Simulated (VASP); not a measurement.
Wanted: the native input for a VASP 6.6.1 run.

```yaml
Task: single point
Functional: LDA
Potentials_or_basis: VASP PAW LDA potentials, release 64 (W_sv, S)
Cutoff: 500 eV
k_mesh: 12 × 12 × 2
Occupations: gaussian, width 0.02 eV
Spin: no spin polarisation
Dipole_correction: no
Further_INCAR_settings: ALGO = Normal; EDIFF = 1e-06; NBANDS = 35
```

The structure of WS2 lies in POSCAR:

```
WS2
1.0
    3.1819418679      0.0000000029      0.0000000000
   -1.5909709365      2.7556424895      0.0000000000
    0.0000000000      0.0000000000     13.0710670795
W S
2 4
Direct
    0.3333333333      0.6666666667      0.2500000000
    0.6666666667      0.3333333333      0.7500000000
    0.3333333333      0.6666666667      0.6318570868
    0.6666666667      0.3333333333      0.1318570868
    0.3333333333      0.6666666667      0.8681429132
    0.6666666667      0.3333333333      0.3681429132
```

This cell differs from its parent crystal: strained cell.

The input as run:

INCAR

```
  ALGO = Normal
  EDIFF = 1E-6
  ENCUT = 500
  GGA = CA
  GGA_COMPAT = F
  ISIF = 2
  ISMEAR = 0
  LASPH = T
  LCHARG = F
  LREAL = F
  LWAVE = F
  NBANDS = 35
  NELM = 120
  PREC = Accurate
  SIGMA = 0.02
```

KPOINTS

```
k-points
0
Gamma
  12 12 2
```

Potentials or basis: VASP PAW LDA potentials, release 64 (W_sv, S).

Command:

```bash
$ cat potpaw_LDA.64/W_sv/POTCAR potpaw_LDA.64/S/POTCAR > POTCAR
$ mpirun -np 1 vasp_std > vasp.out
```

It gave:

| Quantity | Value |
| --- | --- |
| Pressure | -3.6 GPa |
| Largest force | 0.045 eV/Å |
| Band gap on the k mesh | 1.16 eV (least direct gap 1.71 eV) |

Caveat: the cell differs from its parent crystal (strained cell); the cell stands under tension; spin-orbit coupling is left out, which moves the levels of the heavy elements.

It took 2.5 min on 1 thread of Intel Xeon 8481C, with other jobs on the host, peak memory 0.26 GiB.
